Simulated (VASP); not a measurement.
# H15C2NO6 in VASP: further runs

Runs on H15C2NO6. Level: PBE+D3(BJ). Tasks: single point.

All numbers are computed with VASP 6.6.1; they aren't measurements. Logs are shortened: lines on timing, memory, paths and dates and some standing lists are left out, and cuts for length are marked.

### Step 1. The cell of the first run

The cell holds a disordered packing, 24 atoms: a = 7.028 Å, b = 7.028 Å, c = 7.028 Å, α = 90.00°, β = 90.00°, γ = 90.00°.

### Step 2. Single point, PBE+D3(BJ)

INCAR

```
SYSTEM = H15C2NO6
PREC = Accurate
ENCUT = 520
EDIFF = 1E-6
ISMEAR = -1
SIGMA = 0.05
LREAL = .False.
LASPH = .True.
NELM = 120
ALGO = Normal
ISIF = 2
LWAVE = .False.
LCHARG = .True.
GGA = PE
IVDW = 12
LELF = .True.
LVHAR = .True.
NBANDS = 50
GGA_COMPAT = .False.
```

KPOINTS

```
Automatic mesh
0
Gamma
  1 1 1
  0 0 0
```

POSCAR

```
H15C2NO6
1.0
    7.0277810000      0.0000000000      0.0000000000
    0.0000000000      7.0277810000      0.0000000000
    0.0000000000      0.0000000000      7.0277810000
O H C N
6 15 2 1
Direct
    0.3431381826      0.6724170830      0.6550289487
    1.0072596172      0.7074494780      0.4295666015
    0.2702560026      0.1542734471      0.3569120893
    0.4346322118      0.2729595586      0.8022020037
    0.0689975968      0.8920454408      1.0138904442
    0.6531080009      0.5152408705      0.2104362672
    0.3514338310      0.7469356259      0.7678668416
    0.2620315004      0.7328913636      0.5521799840
    1.0112438051      0.7866779002      0.2996963053
    0.9203616334      0.6010858904      0.4105705627
    0.2601105527      0.1304679244      0.4971697325
    0.2676947389      0.2940757545      0.3667160374
    0.3740156388      0.4087634489      0.7905767126
    0.3495555710      0.2100093899      0.9060612447
    0.0673754632      0.7917719690      0.9308628143
    0.1722449803      0.8710430789      1.1028516683
    0.6994241852      0.4291112657      0.1026070676
    0.5592519175      0.5889341173      0.1360173289
    0.6365593919      0.1914117699      0.1521248314
    0.7239838578      0.0507414787      0.3350275144
    0.8217387537      0.0607446362      0.0907398793
    0.7087158806      0.0530181575      0.1875556452
    0.5962194895     -0.0918782187      0.0950655691
    0.5190258490     -0.2033216459      0.0014086950
```

Potentials or basis: VASP PAW PBE potentials, release 64 (O, H, C, N).

Launch:

```bash
$ cat potpaw_PBE.64/O/POTCAR potpaw_PBE.64/H/POTCAR potpaw_PBE.64/C/POTCAR potpaw_PBE.64/N/POTCAR > POTCAR
$ mpirun -np 1 vasp_gam > vasp.out
```

OUTCAR:

```text
SYSTEM = H15C2NO6
   PREC = Accurate
   ENCUT = 520
   EDIFF = 1E-6
   ISMEAR = -1
   LREAL = .False.
   LASPH = .True.
   NELM = 120
   ISIF = 2
   GGA = PE
   IVDW = 12
 IVDW          = 12

 ion  position               nearest neighbor table
   1  0.343  0.672  0.655-   7 0.95   8 1.01
   2  0.007  0.707  0.430-  10 0.97   9 1.07
   3  0.270  0.154  0.357-  12 0.99  11 1.00
   4  0.435  0.273  0.802-  14 1.04  13 1.05
   5  0.069  0.892  0.014-  15 0.91  16 0.97
   6  0.653  0.515  0.210-  18 0.99  17 1.02
   7  0.351  0.747  0.768-   1 0.95
   8  0.262  0.733  0.552-   1 1.01
   9  0.011  0.787  0.300-   2 1.07
  10  0.920  0.601  0.411-   2 0.97
  11  0.260  0.130  0.497-   3 1.00
  12  0.268  0.294  0.367-   3 0.99
  13  0.374  0.409  0.791-   4 1.05
  14  0.350  0.210  0.906-   4 1.04
  15  0.067  0.792  0.931-   5 0.91
  16  0.172  0.871  0.103-   5 0.97
  17  0.699  0.429  0.103-   6 1.02
  18  0.559  0.589  0.136-   6 0.99
  19  0.637  0.191  0.152-  22 1.12
  20  0.724  0.051  0.335-  22 1.04
  21  0.822  0.061  0.091-  22 1.05
  22  0.709  0.053  0.188-  20 1.04  21 1.05  19 1.12  23 1.44
  23  0.596  0.908  0.095-  24 1.16  22 1.44
  24  0.519  0.797  0.001-  23 1.16

  LATTYP: Found a simple cubic cell.
 ALAT       =     7.0277810000

  Lattice vectors:

 A1 = (   7.0277810000,   0.0000000000,   0.0000000000)
 A2 = (   0.0000000000,   7.0277810000,   0.0000000000)
 A3 = (   0.0000000000,   0.0000000000,   7.0277810000)

Analysis of symmetry for initial positions (statically):
=====================================================================
 Subroutine PRICEL returns:
 Original cell was already a primitive cell.

 Routine SETGRP: Setting up the symmetry group for a
 simple cubic supercell.

 Subroutine GETGRP returns: Found  1 space group operations
 (whereof  1 operations were pure point group operations)
 out of a pool of 48 trial point group operations.

The static configuration has the point symmetry C_1 .

Analysis of symmetry for dynamics (positions and initial velocities):
=====================================================================
 Subroutine PRICEL returns:
 Original cell was already a primitive cell.

 Routine SETGRP: Setting up the symmetry group for a
 simple cubic supercell.

 Subroutine GETGRP returns: Found  1 space group operations
 (whereof  1 operations were pure point group operations)
 out of a pool of 48 trial point group operations.

The dynamic configuration has the point symmetry C_1 .

 Subroutine INISYM returns: Found  1 space group operations
 (whereof  1 operations are pure point group operations),
 and found     1 'primitive' translations

----------------------------------------------------------------------------------------

                                     Primitive cell

  volume of cell :     347.1000

  direct lattice vectors                    reciprocal lattice vectors
     7.027781000  0.000000000  0.000000000     0.142292425  0.000000000  0.000000000
     0.000000000  7.027781000  0.000000000     0.000000000  0.142292425  0.000000000
     0.000000000  0.000000000  7.027781000     0.000000000  0.000000000  0.142292425

  length of vectors
     7.027781000  7.027781000  7.027781000     0.142292425  0.142292425  0.142292425

  position of ions in fractional coordinates (direct lattice)
     0.343138183  0.672417083  0.655028949
     0.007259617  0.707449478  0.429566601
     0.270256003  0.154273447  0.356912089
     0.434632212  0.272959559  0.802202004
     0.068997597  0.892045441  0.013890444
     0.653108001  0.515240871  0.210436267
[... 16 lines left out ...]
     0.596219490  0.908121781  0.095065569
     0.519025849  0.796678354  0.001408695

  ion indices of the primitive-cell ions
   primitive index   ion index
                 1           1
                 2           2
                 3           3
                 4           4
                 5           5
                 6           6
[... 16 lines left out ...]
                23          23
                24          24

----------------------------------------------------------------------------------------

 KPOINTS: Automatic mesh

Automatic generation of k-mesh.
 Grid dimensions read from file:
 generate k-points for:    1    1    1

 Generating k-lattice:

  Cartesian coordinates                     Fractional coordinates (reciprocal lattice)
     0.142292425  0.000000000  0.000000000     1.000000000  0.000000000  0.000000000
     0.000000000  0.142292425  0.000000000     0.000000000  1.000000000  0.000000000
     0.000000000  0.000000000  0.142292425     0.000000000  0.000000000  1.000000000

  Length of vectors
     0.142292425  0.142292425  0.142292425

  Shift w.r.t. Gamma in fractional coordinates (k-lattice)
     0.000000000  0.000000000  0.000000000

 Subroutine IBZKPT returns following result:
 ===========================================

 Found      1 irreducible k-points:

 Following reciprocal coordinates:
            Coordinates               Weight
  0.000000  0.000000  0.000000      1.000000
   k-points           NKPTS =      1   k-points in BZ     NKDIM =      1   number of bands    NBANDS=     50
   number of dos      NEDOS =    301   number of ions     NIONS =     24
   total plane-waves  NPLWV = 157464
   dimension x,y,z NGX =    54 NGY =   54 NGZ =   54
   dimension x,y,z NGXF=   108 NGYF=  108 NGZF=  108
   ions per type =               6  15   2   1
   NGX,Y,Z   is equivalent  to a cutoff of  12.77, 12.77, 12.77 a.u.
   NGXF,Y,Z  is equivalent  to a cutoff of  25.55, 25.55, 25.55 a.u.
 SYSTEM =  H15C2NO6
   PREC   = accura    normal or accurate (medium, high low for compatibility)
   ISTART =      0    job   : 0-new  1-cont  2-samecut
   ICHARG =      2    charge: 1-file 2-atom 10-const
   ISPIN  =      1    spin polarized calculation?
   LNONCOLLINEAR =      F non collinear calculations
   LSORBIT =      F    spin-orbit coupling
   LASPH  =      T    aspherical Exc in radial PAW
   ENCUT  =  520.0 eV  38.22 Ry    6.18 a.u.  13.07 13.07 13.07*2*pi/ulx,y,z
   NELM   =    120;   NELMIN=  2; NELMDL= -5     # of ELM steps
   EDIFF  = 0.1E-05   stopping-criterion for ELM
   LREAL  =      F    real-space projection
   EDIFFG = 0.1E-04   stopping-criterion for IOM
   NSW    =      0    number of steps for IOM
   IBRION =     -1    ionic relax: 0-MD 1-quasi-New 2-CG
   NFREE  =      0    steps in history (QN), initial steepest desc. (CG)
   ISIF   =      2    stress and relaxation
   ISYM   =      2    0-nonsym 1-usesym 2-fastsym
   POTIM  = 0.5000    time-step for ionic-motion
   TEBEG  =    0.0;   TEEND  =   0.0 temperature during run
   PSTRESS=    0.0 pullay stress
   NELECT =      64.0000    total number of electrons
   NUPDOWN=      -1.0000    fix difference up-down
   EMIN   =  10.00;   EMAX   =-10.00  energy-range for DOS
   EFERMI =   0.00;   METHOD = LEGACY
   ISMEAR =    -1;   SIGMA  =   0.05  broadening in eV -4-tet -1-fermi 0-gaus
   EFERMI_NEDOS =   21; number of points for ismear=-14 and -15
   IALGO  =     38    algorithm
   IMIX   =      4    mixing-type and parameters
     AMIX     =   0.40;   BMIX     =  1.00
     AMIX_MAG =   1.60;   BMIX_MAG =  1.00
  volume/ion in A,a.u.               =      14.46        97.60
  Fermi-wavevector in a.u.,A,eV,Ry     =   0.931787  1.760822 11.812943  0.868227
  Thomas-Fermi vector in A             =   2.058317
   LORBIT       =      0    0 simple, 1 ext, 2 COOP (PROOUT), +10 PAW based schemes
   GGA     = PE    functional components
   LHFCALC =     F    Hartree Fock is set to
   AEXX    =    0.0000 exact exchange contribution
   IVDW    =    12    specifies the selected vdW correction
   LEPSILON=     F    determine dielectric tensor
   LRPA    =     F    only Hartree local field effects (RPA)
 non-spin polarized calculation
  energy-cutoff  :      520.00
  volume of cell :      347.10
 maximum number of plane-waves:      4658
 NGX is ok and might be reduce to    54

 number of electron      63.9999988 magnetization

 Free energy of the ion-electron system (eV)
  ---------------------------------------------------
  ext. energy  EPLUGINS =         0.00000000
  ---------------------------------------------------
  free energy    TOTEN  =      -122.30781649 eV

  energy without entropy =     -122.30781649  energy(sigma->0) =     -122.30781649

 E-fermi :  -3.0973     XC(G=0):  -5.6753

 val. band max:       -4.3874045113   @ k =   0.0000   0.0000   0.0000
 cond. band min:       0.0537747452   @ k =   0.0000   0.0000   0.0000
 fundamental gap:      4.4411792565
 Fermi energy:        -3.0972955045

 k-point     1 :       0.0000    0.0000    0.0000
  band No.  band energies     occupation
      1     -23.8193      2.00000
      2     -22.7499      2.00000
      3     -22.4726      2.00000
      4     -22.3825      2.00000
      5     -22.1761      2.00000
      6     -21.8972      2.00000
[... 36 lines left out ...]
     43       4.6670      0.00000
     44       4.9392      0.00000
 [bands above 44 left out]

------------------------ aborting loop because EDIFF is reached ----------------------------------------

 Edisp (eV)   -0.69151

 E8    (eV) :    -0.1516

  FORCE on cell =-STRESS in cart. coord.  units (eV):
  Direction    XX          YY          ZZ          XY          YZ          ZX
  --------------------------------------------------------------------------------------
  -------------------------------------------------------------------------------------
  Total       0.55632    -0.85679    -4.61066     0.49423     3.59530     0.51279
  in kB       2.56793    -3.95487   -21.28231     2.28133    16.59555     2.36697
  external pressure =       -7.56 kB  Pullay stress =        0.00 kB

 VOLUME and BASIS-vectors are now :
 -----------------------------------------------------------------------------
  energy-cutoff  :      520.00
  volume of cell :      347.10
      direct lattice vectors                 reciprocal lattice vectors
     7.027781000  0.000000000  0.000000000     0.142292425  0.000000000  0.000000000
     0.000000000  7.027781000  0.000000000     0.000000000  0.142292425  0.000000000
     0.000000000  0.000000000  7.027781000     0.000000000  0.000000000  0.142292425

 POSITION                                       TOTAL-FORCE (eV/Angst)
 -----------------------------------------------------------------------------------
      2.41150      4.72560      4.60340        -0.680339     -0.666633     -1.952912
      0.05102      4.97180      3.01890         0.619568      1.934490     -2.437939
      1.89930      1.08420      2.50830        -0.349873      0.521074      1.580080
      3.05450      1.91830      5.63770        -2.557184      1.059673      1.778774
      0.48490      6.26910      0.09762        -0.096465      2.734575      2.347844
      4.58990      3.62100      1.47890         0.533212     -1.783520     -1.742391
[... 16 lines left out ...]
      4.19010      6.38208      0.66810         0.305250      1.102511      0.922701
      3.64760      5.59888      0.00990        -0.878354     -0.356213     -0.405017
 -----------------------------------------------------------------------------------
    total drift:                                0.000366     -0.000505      0.001047

  FREE ENERGIE OF THE ION-ELECTRON SYSTEM (eV)
  ---------------------------------------------------
  free  energy   TOTEN  =      -122.9993274215 eV

  energy  without entropy=     -122.9993274215  energy(sigma->0) =     -122.99932742
```

Run time: 38 s. Hardware: 1 thread of AMD EPYC (Zen 3), shared host; peak memory 0.34 GiB.

What came out:

```
Free energy                : -122.9993 eV
Pressure                   : -0.8 GPa
Largest force              : 3.773 eV/Å
Dispersion energy per atom : -0.029 eV
```

Forces in eV/Å, atoms in the order of the input:
```
O   -0.680 -0.667 -1.953
O    0.620  1.934 -2.438
O   -0.350  0.521  1.580
O   -2.557  1.060  1.779
O   -0.096  2.735  2.348
O    0.533 -1.784 -1.742
H    0.198  1.007  0.674
H    0.457 -0.727  1.521
H   -0.605 -1.960  2.606
H   -0.213  0.191 -0.407
H    0.274 -0.277 -1.002
H    0.170 -0.267 -0.535
H    1.077 -2.010 -0.175
H    1.422  1.021 -1.787
H    0.036 -2.763 -2.250
H    0.454  0.097 -0.211
H   -0.428  1.156  1.519
H    0.236  0.110  0.338
H   -0.217 -0.583  0.495
H    0.597 -0.495  1.730
H    2.411 -0.066 -0.253
C   -2.765  1.020 -2.355
C    0.305  1.103  0.923
N   -0.878 -0.356 -0.405
```

Stress tensor (GPa, compression positive):
```
 0.26  0.23  0.24
 0.23 -0.40  1.66
 0.24  1.66 -2.13
```

Levels at points of the mesh, in eV from the Fermi level:
| k point | band 29 | band 30 | band 31 | band 32 | band 33 | band 34 | band 35 | band 36 |
| --- | --- | --- | --- | --- | --- | --- | --- | --- |
| (0.00, 0.00, 0.00) | -1.74 | -1.53 | -1.38 | -1.29 | 3.15 | 4.44 | 4.89 | 5.81 |

Caveat: the k points lie up to 0.89 Å⁻¹ apart, too coarse for converged energies, forces and pressures; the atoms stand as in a frame of molecular dynamics.

(Part 1 of 2 ends here.)
